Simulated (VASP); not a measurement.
# BeGeSb2 (P3m1) in VASP: notebook

BeGeSb2 is run at these levels: PBEsol; tasks: single point.

Program: VASP 6.6.1. These are calculated values, not measurements. Logs are shortened: lines on timing, memory, paths and dates and some standing lists are left out, and cuts for length are marked.

## 1. The cell of the first run

It takes space group P3m1 (No. 156, trigonal). The conventional cell has a = 4.140 Å, b = 4.140 Å, c = 6.860 Å, α = 90.00°, β = 90.00°, γ = 120.00°. Within 3.2 Å of Be (site symmetry 3m) lie 4 Sb at 2.44 to 2.53 Å. Ge (site symmetry 3m) has 4 Sb at 2.63 to 2.67 Å within 3.5 Å. Within 3.3 Å of Sb (site symmetry 3m) lie 1 Be at 2.53 Å and 3 Ge at 2.67 Å. Within 3.2 Å of Sb (site symmetry 3m) lie 3 Be at 2.44 Å and 1 Ge at 2.63 Å.

## 2. Single point, PBEsol

The input, INCAR:

```
  PREC = Accurate
  ENCUT = 600
  EDIFF = 1E-6
  ISMEAR = -1
  SIGMA = 0.02
  LREAL = False
  LASPH = True
  NELM = 120
  ALGO = Normal
  ISIF = 2
  LWAVE = False
  LCHARG = True
  GGA = PS
  LELF = True
  LVHAR = True
  NBANDS = 21
  GGA_COMPAT = False
```

The input, KPOINTS:

```
Automatic mesh
0
Gamma
  6 6 4
```

The input, POSCAR:

```
BeGeSb2
1.0
    4.1402637509      0.0000000000      0.0000000000
   -2.0701318755      3.5855735867      0.0000000000
    0.0000000000      0.0000000000      6.8599833423
Be Ge Sb
1 1 2
Direct
    0.3333333333      0.6666666667     -0.0224464889
    0.6666666667      0.3333333333      0.5215349370
    0.3333333333      0.6666666667      0.3465829828
    0.6666666667      0.3333333333      0.9043285691
```

Potentials or basis: VASP PAW PBE potentials, release 64 (Be, Ge_d, Sb).

Command:

```bash
> cat potpaw_PBE.64/Be/POTCAR potpaw_PBE.64/Ge_d/POTCAR potpaw_PBE.64/Sb/POTCAR > POTCAR
> mpirun -np 1 vasp_std > vasp.out
```

OUTCAR:

```text
PREC = Accurate
   ENCUT = 600
   EDIFF = 1E-6
   ISMEAR = -1
   LREAL = False
   LASPH = True
   NELM = 120
   ISIF = 2
   GGA = PS

 ion  position               nearest neighbor table
   1  0.333  0.667  0.978-   4 2.44   4 2.44   4 2.44   3 2.53
   2  0.667  0.333  0.522-   4 2.63   3 2.67   3 2.67   3 2.67
   3  0.333  0.667  0.347-   1 2.53   2 2.67   2 2.67   2 2.67
   4  0.667  0.333  0.904-   1 2.44   1 2.44   1 2.44   2 2.63

  LATTYP: Found a hexagonal cell.
 ALAT       =     4.1402637509
 C/A-ratio  =     1.6568952499

  Lattice vectors:

 A1 = (   4.1402637509,   0.0000000000,   0.0000000000)
 A2 = (  -2.0701318755,   3.5855735867,   0.0000000000)
 A3 = (   0.0000000000,   0.0000000000,   6.8599833423)

Analysis of symmetry for initial positions (statically):
=====================================================================
 Subroutine PRICEL returns:
 Original cell was already a primitive cell.

 Routine SETGRP: Setting up the symmetry group for a
 hexagonal supercell.

 Subroutine GETGRP returns: Found  6 space group operations
 (whereof  6 operations were pure point group operations)
 out of a pool of 24 trial point group operations.

The static configuration has the point symmetry C_3v.

Analysis of symmetry for dynamics (positions and initial velocities):
=====================================================================
 Subroutine PRICEL returns:
 Original cell was already a primitive cell.

 Routine SETGRP: Setting up the symmetry group for a
 hexagonal supercell.

 Subroutine GETGRP returns: Found  6 space group operations
 (whereof  6 operations were pure point group operations)
 out of a pool of 24 trial point group operations.

The dynamic configuration has the point symmetry C_3v.

 Subroutine INISYM returns: Found  6 space group operations
 (whereof  6 operations are pure point group operations),
 and found     1 'primitive' translations

----------------------------------------------------------------------------------------

                                     Primitive cell

  volume of cell :     101.8380

  direct lattice vectors                    reciprocal lattice vectors
     4.140263751  0.000000000  0.000000000     0.241530506  0.139447703  0.000000000
    -2.070131875  3.585573587  0.000000000     0.000000000  0.278895406  0.000000000
     0.000000000  0.000000000  6.859983342     0.000000000  0.000000000  0.145772949

  length of vectors
     4.140263751  4.140263751  6.859983342     0.278895406  0.278895406  0.145772949

  position of ions in fractional coordinates (direct lattice)
     0.333333333  0.666666667  0.977553511
     0.666666667  0.333333333  0.521534937
     0.333333333  0.666666667  0.346582983
     0.666666667  0.333333333  0.904328569

  ion indices of the primitive-cell ions
   primitive index   ion index
                 1           1
                 2           2
                 3           3
                 4           4

----------------------------------------------------------------------------------------

 KPOINTS: Automatic mesh

Automatic generation of k-mesh.
 Grid dimensions read from file:
 generate k-points for:    6    6    4

 Generating k-lattice:

  Cartesian coordinates                     Fractional coordinates (reciprocal lattice)
     0.040255084  0.023241284  0.000000000     0.166666667  0.000000000  0.000000000
     0.000000000  0.046482568  0.000000000     0.000000000  0.166666667  0.000000000
     0.000000000  0.000000000  0.036443237     0.000000000  0.000000000  0.250000000

  Length of vectors
     0.046482568  0.046482568  0.036443237

  Shift w.r.t. Gamma in fractional coordinates (k-lattice)
     0.000000000  0.000000000  0.000000000

 Subroutine IBZKPT returns following result:
 ===========================================

 Found     24 irreducible k-points:

 Following reciprocal coordinates:
            Coordinates               Weight
  0.000000  0.000000  0.000000      1.000000
  0.166667 -0.000000  0.000000      6.000000
  0.333333  0.000000  0.000000      6.000000
  0.500000  0.000000  0.000000      3.000000
  0.166667  0.166667  0.000000      6.000000
  0.333333  0.166667  0.000000     12.000000
[... 16 lines left out ...]
  0.333333  0.166667  0.500000     12.000000
  0.333333  0.333333  0.500000      2.000000
   k-points           NKPTS =     24   k-points in BZ     NKDIM =     24   number of bands    NBANDS=     21
   number of dos      NEDOS =    301   number of ions     NIONS =      4
   total plane-waves  NPLWV =  72576
   dimension x,y,z NGX =    36 NGY =   36 NGZ =   56
   dimension x,y,z NGXF=    72 NGYF=   72 NGZF=  112
   ions per type =               1   1   2
   NGX,Y,Z   is equivalent  to a cutoff of  14.46, 14.46, 13.57 a.u.
   NGXF,Y,Z  is equivalent  to a cutoff of  28.91, 28.91, 27.14 a.u.
 SYSTEM =  unknown system
   PREC   = accura    normal or accurate (medium, high low for compatibility)
   ISTART =      0    job   : 0-new  1-cont  2-samecut
   ICHARG =      2    charge: 1-file 2-atom 10-const
   ISPIN  =      1    spin polarized calculation?
   LNONCOLLINEAR =      F non collinear calculations
   LSORBIT =      F    spin-orbit coupling
   LASPH  =      T    aspherical Exc in radial PAW
   ENCUT  =  600.0 eV  44.10 Ry    6.64 a.u.   8.27  8.27 13.70*2*pi/ulx,y,z
   NELM   =    120;   NELMIN=  2; NELMDL= -5     # of ELM steps
   EDIFF  = 0.1E-05   stopping-criterion for ELM
   LREAL  =      F    real-space projection
   EDIFFG = 0.1E-04   stopping-criterion for IOM
   NSW    =      0    number of steps for IOM
   IBRION =     -1    ionic relax: 0-MD 1-quasi-New 2-CG
   NFREE  =      0    steps in history (QN), initial steepest desc. (CG)
   ISIF   =      2    stress and relaxation
   ISYM   =      2    0-nonsym 1-usesym 2-fastsym
   POTIM  = 0.5000    time-step for ionic-motion
   TEBEG  =    0.0;   TEEND  =   0.0 temperature during run
   PSTRESS=    0.0 pullay stress
   NELECT =      26.0000    total number of electrons
   NUPDOWN=      -1.0000    fix difference up-down
   EMIN   =  10.00;   EMAX   =-10.00  energy-range for DOS
   EFERMI =   0.00;   METHOD = LEGACY
   ISMEAR =    -1;   SIGMA  =   0.02  broadening in eV -4-tet -1-fermi 0-gaus
   EFERMI_NEDOS =   21; number of points for ismear=-14 and -15
   IALGO  =     38    algorithm
   IMIX   =      4    mixing-type and parameters
     AMIX     =   0.40;   BMIX     =  1.00
     AMIX_MAG =   1.60;   BMIX_MAG =  1.00
  volume/ion in A,a.u.               =      25.46       171.81
  Fermi-wavevector in a.u.,A,eV,Ry     =   1.038555  1.962584 14.675188  1.078596
  Thomas-Fermi vector in A             =   2.173044
   LORBIT       =      0    0 simple, 1 ext, 2 COOP (PROOUT), +10 PAW based schemes
   GGA     = PS    functional components
   LHFCALC =     F    Hartree Fock is set to
   AEXX    =    0.0000 exact exchange contribution
   IVDW    =     0    specifies the selected vdW correction
   LEPSILON=     F    determine dielectric tensor
   LRPA    =     F    only Hartree local field effects (RPA)
 non-spin polarized calculation
  energy-cutoff  :      600.00
  volume of cell :      101.84
 maximum number of plane-waves:      3424
 NGX is ok and might be reduce to    36
   NGX = 17   NGY = 17   NGZ = 27

 number of electron      25.9999994 magnetization

 Free energy of the ion-electron system (eV)
  ---------------------------------------------------
  ext. energy  EPLUGINS =         0.00000000
  ---------------------------------------------------
  free energy    TOTEN  =       -17.55134568 eV

  energy without entropy =      -17.55041270  energy(sigma->0) =      -17.55087919

 E-fermi :   5.2447     XC(G=0):  -9.3107

 val. band max:        5.2122219768   @ k =   0.1667  -0.0000   0.0000
 cond. band min:       5.3460152871   @ k =   0.5000   0.0000   0.5000
 fundamental gap:      0.1337933104
 Fermi energy:         5.2447472966

 k-point     1 :       0.0000    0.0000    0.0000
  band No.  band energies     occupation
      1     -19.6968      2.00000
      2     -19.6968      2.00000
      3     -19.6760      2.00000
      4     -19.6683      2.00000
      5     -19.6683      2.00000
      6      -7.0767      2.00000
[... 13 lines left out ...]
     20      10.0618      0.00000
     21      10.9901      0.00000

 k-point     2 :       0.1667   -0.0000    0.0000
  band No.  band energies     occupation
      1     -19.6975      2.00000
      2     -19.6957      2.00000
      3     -19.6753      2.00000
      4     -19.6689      2.00000
      5     -19.6685      2.00000
      6      -6.8001      2.00000
[... 13 lines left out ...]
     20      10.9111      0.00000
     21      11.0638      0.00000

 k-point     3 :       0.3333    0.0000    0.0000
  band No.  band energies     occupation
      1     -19.6990      2.00000
      2     -19.6937      2.00000
      3     -19.6738      2.00000
      4     -19.6701      2.00000
      5     -19.6688      2.00000
      6      -6.0278      2.00000
[... 13 lines left out ...]
     20      11.7792      0.00000
     21      12.3298      0.00000

 k-point     4 :       0.5000    0.0000    0.0000
  band No.  band energies     occupation
      1     -19.6998      2.00000
      2     -19.6927      2.00000
      3     -19.6731      2.00000
      4     -19.6706      2.00000
      5     -19.6689      2.00000
      6      -5.2977      2.00000
[... 13 lines left out ...]
     20      12.1198      0.00000
     21      12.6945      0.00000

 k-point     5 :       0.1667    0.1667    0.0000
  band No.  band energies     occupation
      1     -19.6983      2.00000
      2     -19.6945      2.00000
      3     -19.6742      2.00000
      4     -19.6697      2.00000
      5     -19.6688      2.00000
      6      -6.2695      2.00000
[... 13 lines left out ...]
     20      10.7814      0.00000
     21      12.2270      0.00000

 k-point     6 :       0.3333    0.1667    0.0000
  band No.  band energies     occupation
      1     -19.6990      2.00000
      2     -19.6933      2.00000
      3     -19.6732      2.00000
      4     -19.6704      2.00000
      5     -19.6692      2.00000
      6      -5.3674      2.00000
[... 13 lines left out ...]
     20      11.7092      0.00000
     21      12.3114      0.00000

 k-point     7 :       0.3333    0.3333    0.0000
  band No.  band energies     occupation
      1     -19.6986      2.00000
      2     -19.6936      2.00000
      3     -19.6729      2.00000
      4     -19.6700      2.00000
      5     -19.6699      2.00000
      6      -4.6262      2.00000
[... 13 lines left out ...]
     20      11.3567      0.00000
     21      11.7703      0.00000
[... 291 lines left out ...]
      1     -19.6990      2.00000
      2     -19.6937      2.00000
      3     -19.6739      2.00000
      4     -19.6701      2.00000
      5     -19.6688      2.00000
      6      -5.8312      2.00000
[... 13 lines left out ...]
     20      11.9623      0.00000
     21      12.7524      0.00000

 k-point    21 :       0.5000    0.0000    0.5000
  band No.  band energies     occupation
      1     -19.6998      2.00000
      2     -19.6927      2.00000
      3     -19.6731      2.00000
      4     -19.6707      2.00000
      5     -19.6689      2.00000
      6      -5.1042      2.00000
[... 13 lines left out ...]
     20      12.3206      0.00000
     21      12.6371      0.00000

 k-point    22 :       0.1667    0.1667    0.5000
  band No.  band energies     occupation
      1     -19.6983      2.00000
      2     -19.6945      2.00000
      3     -19.6742      2.00000
      4     -19.6697      2.00000
      5     -19.6688      2.00000
      6      -6.0754      2.00000
[... 13 lines left out ...]
     20      10.4806      0.00000
     21      11.8110      0.00000

 k-point    23 :       0.3333    0.1667    0.5000
  band No.  band energies     occupation
      1     -19.6990      2.00000
      2     -19.6933      2.00000
      3     -19.6732      2.00000
      4     -19.6704      2.00000
      5     -19.6692      2.00000
      6      -5.1691      2.00000
[... 13 lines left out ...]
     20      11.5579      0.00000
     21      12.4589      0.00000

 k-point    24 :       0.3333    0.3333    0.5000
  band No.  band energies     occupation
      1     -19.6986      2.00000
      2     -19.6936      2.00000
      3     -19.6729      2.00000
      4     -19.6700      2.00000
      5     -19.6699      2.00000
      6      -4.4308      2.00000
[... 13 lines left out ...]
     20      11.8925      0.00000
     21      11.9626      0.00000

------------------------ aborting loop because EDIFF is reached ----------------------------------------

  FORCE on cell =-STRESS in cart. coord.  units (eV):
  Direction    XX          YY          ZZ          XY          YZ          ZX
  --------------------------------------------------------------------------------------
  -------------------------------------------------------------------------------------
  Total       -0.4793317     -0.4793317     -0.5329212      0.0000000      0.0000000     -0.0000000
  in kB       -7.5411398     -7.5411398     -8.3842425      0.0000000      0.0000000     -0.0000000
  external PRESSURE =      -7.8221740 kB  Pullay stress =       0.0000000 kB

 VOLUME and BASIS-vectors are now :
 -----------------------------------------------------------------------------
  energy-cutoff  :      600.00
  volume of cell :      101.84
      direct lattice vectors                 reciprocal lattice vectors
     4.140263751  0.000000000  0.000000000     0.241530506  0.139447703  0.000000000
    -2.070131875  3.585573587  0.000000000     0.000000000  0.278895406  0.000000000
     0.000000000  0.000000000  6.859983342     0.000000000  0.000000000  0.145772949

 POSITION                                       TOTAL-FORCE (eV/Angst)
 -----------------------------------------------------------------------------------
     -0.00000      2.39038      6.70600         0.000000      0.000000      0.035371
      2.07013      1.19519      3.57772         0.000000     -0.000000      0.000458
     -0.00000      2.39038      2.37755        -0.000000      0.000000     -0.179484
      2.07013      1.19519      6.20368         0.000000     -0.000000      0.143655
 -----------------------------------------------------------------------------------
    total drift:                                0.000000      0.000000     -0.000034

  FREE ENERGIE OF THE ION-ELECTRON SYSTEM (eV)
  ---------------------------------------------------
  free  energy   TOTEN  =       -17.5513456789 eV

  energy  without entropy=      -17.5504127035  energy(sigma->0) =      -17.55087919
```

It took 48 s on 1 thread of Intel Xeon 8481C, shared host; peak memory 0.29 GiB.

What came out:

* Free energy: -17.5513 eV
* Pressure: -0.8 GPa
* Largest force: 0.179 eV/Å
* Band gap on the k mesh: zero (bands 13 and 14 overlap by 0.51 eV)

Forces in eV/Å, atoms in the order of the input:
```
Be   0.000  0.000  0.035
Ge   0.000  0.000  0.000
Sb   0.000  0.000 -0.179
Sb   0.000  0.000  0.144
```

Caveat: the PAW data sets were made with another functional, which shifts forces and pressure a little; spin-orbit coupling is left out, which moves the levels of the heavy elements.

[end of part 1 of 2]

The gap in the log of VASP goes by the Fermi energy; the results here count the filled bands.